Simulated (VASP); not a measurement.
# B8N7 (a cell with a defect) in VASP: notebook

B8N7 (a cell with a defect) is run at these levels: PBE; tasks: single point.

Program: VASP 6.6.1. These are calculated values, not measurements. Logs are shortened: lines on timing, memory, paths and dates and some standing lists are left out, and cuts for length are marked.

### 1 The cell of the first run

The cell holds a defect, 15 atoms: a = 4.936 Å, b = 4.936 Å, c = 5.108 Å, α = 104.99°, β = 104.99°, γ = 117.68°.

### 2 Single point, PBE

Input file INCAR:

```
  PREC = Accurate
  ENCUT = 520
  EDIFF = 1E-6
  ISMEAR = 0
  SIGMA = 0.05
  LREAL = Auto
  LASPH = True
  NELM = 80
  ALGO = Normal
  ISIF = 2
  LWAVE = False
  LCHARG = False
  GGA = PE
  NBANDS = 42
  NELECT = 56.0
```

Input file KPOINTS:

```
Automatic mesh
0
Gamma
  6 6 6
```

Input file POSCAR:

```
B8N7
1.0
   -1.2770455854     -2.2119078376     -4.2240394007
   -1.2770455854     -2.2119078376      4.2240394007
   -2.5540911709      4.4238156750      0.0000000000
B N
8 7
Direct
    0.6667526990      0.6665806343      0.8333333333
    0.6667526990      0.6665806343      0.3333333333
    0.1667526990      0.1665806343      0.8333333333
    0.1667526990      0.1665806343      0.3333333333
    0.0834193657      0.5832473010      0.1666666667
    0.0834193657      0.5832473010      0.6666666667
    0.5834193657      0.0832473010      0.1666666667
    0.5834193657      0.0832473010      0.6666666667
    0.6958461934      0.3210182581      0.3167161129
    0.3540806343      0.9792526990      0.8333333333
    0.3540806343      0.9792526990      0.3333333333
    0.2707473010      0.3959193657      0.1666666667
    0.2707473010      0.3959193657      0.6666666667
    0.7707473010      0.8959193657      0.1666666667
    0.7707473010      0.8959193657      0.6666666667
```

Potentials or basis: VASP PAW PBE potentials, release 64 (B, N).

On the command line:

```
cat potpaw_PBE.64/B/POTCAR potpaw_PBE.64/N/POTCAR > POTCAR
mpirun -np 1 vasp_std > vasp.out
```

OUTCAR:

```text
PREC = Accurate
   ENCUT = 520
   EDIFF = 1E-6
   ISMEAR = 0
   LREAL = Auto
   LASPH = True
   NELM = 80
   ISIF = 2
   GGA = PE
   NELECT = 56.0

 ion  position               nearest neighbor table
   1  0.667  0.667  0.833-  15 1.57  13 1.57  14 1.57
   2  0.667  0.667  0.333-  14 1.57  12 1.57  15 1.57   9 1.76
   3  0.167  0.167  0.833-  13 1.57  15 1.57  12 1.57  10 1.58
   4  0.167  0.167  0.333-  12 1.57  14 1.57  13 1.57  11 1.58
   5  0.083  0.583  0.167-  11 1.57  12 1.58
   6  0.083  0.583  0.667-  10 1.57  13 1.58   9 1.81
   7  0.583  0.083  0.167-   9 0.99  11 1.57  10 1.57  14 1.58
   8  0.583  0.083  0.667-  10 1.57  11 1.57  15 1.58
   9  0.696  0.321  0.317-   7 0.99   2 1.76   6 1.81
  10  0.354  0.979  0.833-   8 1.57   6 1.57   7 1.57   3 1.58
  11  0.354  0.979  0.333-   7 1.57   5 1.57   8 1.57   4 1.58
  12  0.271  0.396  0.167-   4 1.57   2 1.57   3 1.57   5 1.58
  13  0.271  0.396  0.667-   3 1.57   1 1.57   4 1.57   6 1.58
  14  0.771  0.896  0.167-   2 1.57   4 1.57   1 1.57   7 1.58
  15  0.771  0.896  0.667-   1 1.57   3 1.57   2 1.57   8 1.58

  LATTYP: Found a face centered orthorhombic cell.
 ALAT       =     5.1081823418
 B/A-ratio  =     1.6538326622
 C/A-ratio  =     1.7320508075

  Lattice vectors:

 A1 = (  -3.8311367563,   2.2119078374,   4.2240394007)
 A2 = (  -5.1081823417,  -0.0000000002,   0.0000000000)
 A3 = (  -1.2770455854,  -2.2119078376,   4.2240394007)

Analysis of symmetry for initial positions (statically):
=====================================================================
 Subroutine PRICEL returns:
 Original cell was already a primitive cell.

 Routine SETGRP: Setting up the symmetry group for a
 face centered orthorhombic supercell.

 Subroutine GETGRP returns: Found  1 space group operations
 (whereof  1 operations were pure point group operations)
 out of a pool of  8 trial point group operations.

The static configuration has the point symmetry C_1 .

Analysis of symmetry for dynamics (positions and initial velocities):
=====================================================================
 Subroutine PRICEL returns:
 Original cell was already a primitive cell.

 Routine SETGRP: Setting up the symmetry group for a
 face centered orthorhombic supercell.

 Subroutine GETGRP returns: Found  1 space group operations
 (whereof  1 operations were pure point group operations)
 out of a pool of  8 trial point group operations.

The dynamic configuration has the point symmetry C_1 .

 Subroutine INISYM returns: Found  1 space group operations
 (whereof  1 operations are pure point group operations),
 and found     1 'primitive' translations

----------------------------------------------------------------------------------------

                                     Primitive cell

  volume of cell :      95.4534

  direct lattice vectors                    reciprocal lattice vectors
    -1.277045585 -2.211907838 -4.224039401    -0.195764351 -0.113024601 -0.118370108
    -1.277045585 -2.211907838  4.224039401    -0.195764351 -0.113024601  0.118370108
    -2.554091171  4.423815675  0.000000000    -0.195764351  0.113024601  0.000000000

  length of vectors
     4.936181780  4.936181780  5.108182342     0.255166071  0.255166071  0.226049201

  position of ions in fractional coordinates (direct lattice)
     0.666752699  0.666580634  0.833333333
     0.666752699  0.666580634  0.333333333
     0.166752699  0.166580634  0.833333333
     0.166752699  0.166580634  0.333333333
     0.083419366  0.583247301  0.166666667
     0.083419366  0.583247301  0.666666667
     0.583419366  0.083247301  0.166666667
     0.583419366  0.083247301  0.666666667
     0.695846193  0.321018258  0.316716113
     0.354080634  0.979252699  0.833333333
     0.354080634  0.979252699  0.333333333
     0.270747301  0.395919366  0.166666667
     0.270747301  0.395919366  0.666666667
     0.770747301  0.895919366  0.166666667
     0.770747301  0.895919366  0.666666667

  ion indices of the primitive-cell ions
   primitive index   ion index
                 1           1
                 2           2
                 3           3
                 4           4
                 5           5
                 6           6
                 7           7
                 8           8
                 9           9
                10          10
                11          11
                12          12
                13          13
                14          14
                15          15

----------------------------------------------------------------------------------------

 KPOINTS: Automatic mesh

Automatic generation of k-mesh.
 Grid dimensions read from file:
 generate k-points for:    6    6    6

 Generating k-lattice:

  Cartesian coordinates                     Fractional coordinates (reciprocal lattice)
    -0.032627392 -0.018837433 -0.019728351     0.166666667  0.000000000  0.000000000
    -0.032627392 -0.018837433  0.019728351     0.000000000  0.166666667  0.000000000
    -0.032627392  0.018837433  0.000000000     0.000000000  0.000000000  0.166666667

  Length of vectors
     0.042527679  0.042527679  0.037674867

  Shift w.r.t. Gamma in fractional coordinates (k-lattice)
     0.000000000  0.000000000  0.000000000

 Subroutine IBZKPT returns following result:
 ===========================================

 Found    112 irreducible k-points:

 Following reciprocal coordinates:
            Coordinates               Weight
  0.000000  0.000000  0.000000      1.000000
  0.166667  0.000000  0.000000      2.000000
 -0.000000  0.166667 -0.166667      2.000000
  0.000000 -0.166667  0.000000      2.000000
 -0.166667  0.000000  0.166667      2.000000
  0.333333 -0.000000 -0.000000      2.000000
[... 16 lines left out ...]
  0.500000 -0.166667 -0.333333      2.000000
 -0.333333  0.166667  0.000000      2.000000
 [... further k-points ...]
   k-points           NKPTS =    112   k-points in BZ     NKDIM =    112   number of bands    NBANDS=     42
   number of dos      NEDOS =    301   number of ions     NIONS =     15
   total plane-waves  NPLWV =  64000
   dimension x,y,z NGX =    40 NGY =   40 NGZ =   40
   dimension x,y,z NGXF=    80 NGYF=   80 NGZF=   80
   ions per type =               8   7
   NGX,Y,Z   is equivalent  to a cutoff of  13.47, 13.47, 13.02 a.u.
   NGXF,Y,Z  is equivalent  to a cutoff of  26.94, 26.94, 26.04 a.u.
 SYSTEM =  unknown system
   PREC   = accura    normal or accurate (medium, high low for compatibility)
   ISTART =      0    job   : 0-new  1-cont  2-samecut
   ICHARG =      2    charge: 1-file 2-atom 10-const
   ISPIN  =      1    spin polarized calculation?
   LNONCOLLINEAR =      F non collinear calculations
   LSORBIT =      F    spin-orbit coupling
   LASPH  =      T    aspherical Exc in radial PAW
   ENCUT  =  520.0 eV  38.22 Ry    6.18 a.u.   9.18  9.18  9.50*2*pi/ulx,y,z
   NELM   =     80;   NELMIN=  2; NELMDL= -5     # of ELM steps
   EDIFF  = 0.1E-05   stopping-criterion for ELM
   LREAL  =      T    real-space projection
   EDIFFG = 0.1E-04   stopping-criterion for IOM
   NSW    =      0    number of steps for IOM
   IBRION =     -1    ionic relax: 0-MD 1-quasi-New 2-CG
   NFREE  =      0    steps in history (QN), initial steepest desc. (CG)
   ISIF   =      2    stress and relaxation
   ISYM   =      2    0-nonsym 1-usesym 2-fastsym
   POTIM  = 0.5000    time-step for ionic-motion
   TEBEG  =    0.0;   TEEND  =   0.0 temperature during run
   PSTRESS=    0.0 pullay stress
   NELECT =      56.0000    total number of electrons
   NUPDOWN=      -1.0000    fix difference up-down
   EMIN   =  10.00;   EMAX   =-10.00  energy-range for DOS
   EFERMI =   0.00;   METHOD = LEGACY
   ISMEAR =     0;   SIGMA  =   0.05  broadening in eV -4-tet -1-fermi 0-gaus
   EFERMI_NEDOS =   21; number of points for ismear=-14 and -15
   IALGO  =     38    algorithm
   IMIX   =      4    mixing-type and parameters
     AMIX     =   0.40;   BMIX     =  1.00
     AMIX_MAG =   1.60;   BMIX_MAG =  1.00
  volume/ion in A,a.u.               =       6.36        42.94
  Fermi-wavevector in a.u.,A,eV,Ry     =   1.370483  2.589838 25.554792  1.878224
  Thomas-Fermi vector in A             =   2.496265
   LORBIT       =      0    0 simple, 1 ext, 2 COOP (PROOUT), +10 PAW based schemes
   GGA     = PE    functional components
   LHFCALC =     F    Hartree Fock is set to
   AEXX    =    0.0000 exact exchange contribution
   IVDW    =     0    specifies the selected vdW correction
   LEPSILON=     F    determine dielectric tensor
   LRPA    =     F    only Hartree local field effects (RPA)
 non-spin polarized calculation
 Gauss-broadening in eV      SIGMA  =   0.05
  energy-cutoff  :      520.00
  volume of cell :       95.45
 maximum number of plane-waves:      2616
 NGX is ok and might be reduce to    40

 number of electron      56.0000004 magnetization

 Free energy of the ion-electron system (eV)
  ---------------------------------------------------
  ext. energy  EPLUGINS =         0.00000000
  ---------------------------------------------------
  free energy    TOTEN  =      -131.52929433 eV

  energy without entropy =     -131.52587133  energy(sigma->0) =     -131.52758283

 E-fermi :   5.9026     XC(G=0): -12.1455

 val. band max:        5.8945967250   @ k =   0.0000   0.0000   0.0000
 cond. band min:       5.9032760576   @ k =   0.1667   0.5000   0.1667
 fundamental gap:      0.0086793327
 Fermi energy:         5.9025802924

 k-point     1 :       0.0000    0.0000    0.0000
  band No.  band energies     occupation
      1     -13.9652      2.00000
      2     -10.9261      2.00000
      3      -9.1470      2.00000
      4      -9.0751      2.00000
      5      -8.4833      2.00000
      6      -8.2892      2.00000
[... 32 lines left out ...]
     39      15.1675      0.00000
     40      15.7799      0.00000

 k-point     2 :       0.1667    0.0000    0.0000
  band No.  band energies     occupation
      1     -13.8683      2.00000
      2     -10.9617      2.00000
      3      -9.3361      2.00000
      4      -9.1090      2.00000
      5      -8.7432      2.00000
      6      -8.3483      2.00000
[... 32 lines left out ...]
     39      15.4602      0.00000
     40      15.7801      0.00000

 k-point     3 :      -0.0000    0.1667   -0.1667
  band No.  band energies     occupation
      1     -13.8588      2.00000
      2     -11.0066      2.00000
      3      -9.3626      2.00000
      4      -9.0793      2.00000
      5      -8.6733      2.00000
      6      -8.3688      2.00000
[... 853 lines left out ...]
  band No.  band energies     occupation
      1     -13.4809      2.00000
      2     -11.1474      2.00000
      3     -10.3783      2.00000
      4      -9.3393      2.00000
      5      -8.6562      2.00000
      6      -8.3127      2.00000
[... 32 lines left out ...]
     39      16.1267      0.00000
     40      16.5911      0.00000

 k-point    24 :      -0.3333    0.1667    0.0000
  band No.  band energies     occupation
      1     -13.7059      2.00000
      2     -11.1580      2.00000
      3      -9.5973      2.00000
      4      -9.4226      2.00000
      5      -8.6132      2.00000
      6      -8.2006      2.00000
[... 32 lines left out ...]
     39      15.6187      0.00000
     40      15.9370      0.00000

 [... further k-points ...]

 [bands above 40 left out]

------------------------ aborting loop because EDIFF is reached ----------------------------------------

  FORCE on cell =-STRESS in cart. coord.  units (eV):
  Direction    XX          YY          ZZ          XY          YZ          ZX
  --------------------------------------------------------------------------------------
  -------------------------------------------------------------------------------------
  Total        3.8439960    -29.8807707    -22.3937097      2.8663345     -0.3246763    -24.9721074
  in kB       64.5211545   -501.5462668   -375.8765662     48.1111878     -5.4496642   -419.1547594
  external PRESSURE =    -270.9672262 kB  Pullay stress =       0.0000000 kB

 VOLUME and BASIS-vectors are now :
 -----------------------------------------------------------------------------
  energy-cutoff  :      520.00
  volume of cell :       95.45
      direct lattice vectors                 reciprocal lattice vectors
    -1.277045585 -2.211907838 -4.224039401    -0.195764351 -0.113024601 -0.118370108
    -1.277045585 -2.211907838  4.224039401    -0.195764351 -0.113024601  0.118370108
    -2.554091171  4.423815675  0.000000000    -0.195764351  0.113024601  0.000000000

 POSITION                                       TOTAL-FORCE (eV/Angst)
 -----------------------------------------------------------------------------------
     -3.83114      0.73730     -0.00073        -0.371648      0.276886      3.614687
     -2.55409     -1.47461     -0.00073         0.663897      1.275851      1.438966
     -2.55409      2.94921     -0.00073         0.248997     -0.073432      0.221569
     -1.27705      0.73730     -0.00073         0.263963      0.424803      1.242804
     -1.27705     -0.73730      2.11129        -0.732025     -1.933354     -2.899738
     -2.55409      1.47461      2.11129         0.261139     -0.825113     -2.163182
     -1.27705     -0.73730     -2.11275        49.492408      5.656980    -32.135833
     -2.55409      1.47461     -2.11275         1.599287      2.304322     -1.905688
     -2.10750     -0.84812     -1.58329       -55.856100    -11.593543     31.143693
     -3.83114      0.73730      2.64075         2.367897     -0.373529      1.108662
     -2.55409     -1.47461      2.64075         0.501550      4.204096      2.076636
     -1.27705     -0.73730      0.52873         1.064761      0.683711      2.868557
     -2.55409      1.47461      0.52873        -0.077216      0.077579      0.117641
     -2.55409     -2.94921      0.52873         0.869446      0.136061     -3.710701
     -3.83114     -0.73730      0.52873        -0.296356     -0.241318     -1.018073
 -----------------------------------------------------------------------------------
    total drift:                               -0.002617      0.001344      0.003081

  FREE ENERGIE OF THE ION-ELECTRON SYSTEM (eV)
  ---------------------------------------------------
  free  energy   TOTEN  =      -131.5292943301 eV

  energy  without entropy=     -131.5258713276  energy(sigma->0) =     -131.52758283
```

Run time: 30 min. Hardware: 1 thread of Intel Xeon 8259CL, shared host; peak memory 0.43 GiB.

What came out:

```yaml
Free_energy: -131.5293 eV
Largest_force: 64.994 eV/Å
```

Forces on the atoms (eV/Å):
```
B    -0.372   0.277   3.615
B     0.664   1.276   1.439
B     0.249  -0.073   0.222
B     0.264   0.425   1.243
B    -0.732  -1.933  -2.900
B     0.261  -0.825  -2.163
B    49.492   5.657 -32.136
B     1.599   2.304  -1.906
N   -55.856 -11.594  31.144
N     2.368  -0.374   1.109
N     0.502   4.204   2.077
N     1.065   0.684   2.869
N    -0.077   0.078   0.118
N     0.869   0.136  -3.711
N    -0.296  -0.241  -1.018
```

Caveat: the cell carries a net charge on a neutralising background, which shifts energy and pressure; the cell differs from its parent crystal (atoms taken out, atom 9 moved 0.125 of the way to it and +0.700 Å across, host rigid); the cell is charged against a uniform background, so pressure and absolute levels hang on convention; atoms lie so close that the PAW spheres overlap strongly, which falsifies energies and pressures.

### 3 Single point, PBE

Input file INCAR:

```
SYSTEM = B8N7
PREC = Accurate
ENCUT = 520
EDIFF = 1E-6
ISMEAR = 0
SIGMA = 0.05
LREAL = Auto
LASPH = .TRUE.
NELM = 100
ALGO = Normal
ISIF = 2
LWAVE = .FALSE.
LCHARG = .TRUE.
GGA = PE
LELF = .TRUE.
LVHAR = .TRUE.
NBANDS = 42
NELECT = 56.0
```

Input file KPOINTS:

```
Automatic mesh
0
G
  6 6 6
  0 0 0
```

POSCAR: that of step 2 with these lines changed.

```diff
@@ -16,3 +16,3 @@
     0.5834193657      0.0832473010      0.6666666667
-    0.6958461934      0.3210182581      0.3167161129
+    0.7749634139      0.4001354785      0.3562747231
     0.3540806343      0.9792526990      0.8333333333
```

Potentials or basis: VASP PAW PBE potentials, release 64 (B, N).

On the command line:

```
cat potpaw_PBE.64/B/POTCAR potpaw_PBE.64/N/POTCAR > POTCAR
mpirun -np 1 vasp_std > vasp.out
```

Wall time 30 min (1 thread of Intel Xeon 8259CL, shared host); peak memory 0.43 GiB.

It converged, with:

| Property | Result |
| --- | --- |
| Free energy | -142.2219 eV |
| Largest force | 14.247 eV/Å |

Forces in eV/Å, atoms in the order of the input:
```
B    -0.237   0.207   4.170
B     0.125   1.086   0.291
B     0.184  -0.060  -0.296
B     0.085   0.108   0.019
B    -2.755   0.013  -2.355
B     0.149  -2.404  -1.931
B     8.441   2.419  -3.987
B     2.969   2.442  -1.776
N   -11.482  -7.058   4.617
N     0.162   0.045   0.871
N     1.573   2.702   0.995
N     1.251   0.326   2.435
N    -0.583   0.252  -0.300
N     0.857   0.040  -2.541
N    -0.738  -0.120  -0.212
```

Levels at points of the mesh, in eV from the Fermi level:
| k point | band 26 | band 27 | band 28 | band 29 | band 30 | band 31 |
| --- | --- | --- | --- | --- | --- | --- |
| (0.00, 0.00, 0.00) | -0.30 | -0.01 | 0.42 | 0.68 | 5.34 | 5.49 |
| (0.50, 0.00, 0.00) | -1.14 | -0.72 | -0.32 | 0.11 | 3.28 | 5.14 |
| (0.00, 0.50, 0.50) | -1.08 | -0.82 | -0.41 | 0.41 | 3.42 | 4.96 |
| (0.00, 0.50, 0.00) | -0.93 | -0.62 | -0.33 | 0.19 | 3.48 | 4.84 |
| (0.50, 0.00, 0.50) | -1.11 | -0.76 | -0.64 | 0.55 | 3.61 | 4.93 |
| (0.50, 0.50, 0.00) | -0.76 | -0.17 | 0.20 | 0.21 | 3.75 | 5.41 |
| (0.00, 0.00, 0.50) | -1.01 | -0.67 | -0.12 | 0.88 | 3.19 | 5.64 |
| (0.50, 0.50, 0.50) | -1.23 | -1.12 | -0.44 | 0.59 | 3.45 | 3.91 |

Caveat: the cell carries a net charge on a neutralising background, which shifts energy and pressure; the cell differs from its parent crystal (atoms taken out, atom 9 moved 0.125 of the way to it and +0.350 Å across, host rigid); the cell is charged against a uniform background, so pressure and absolute levels hang on convention.
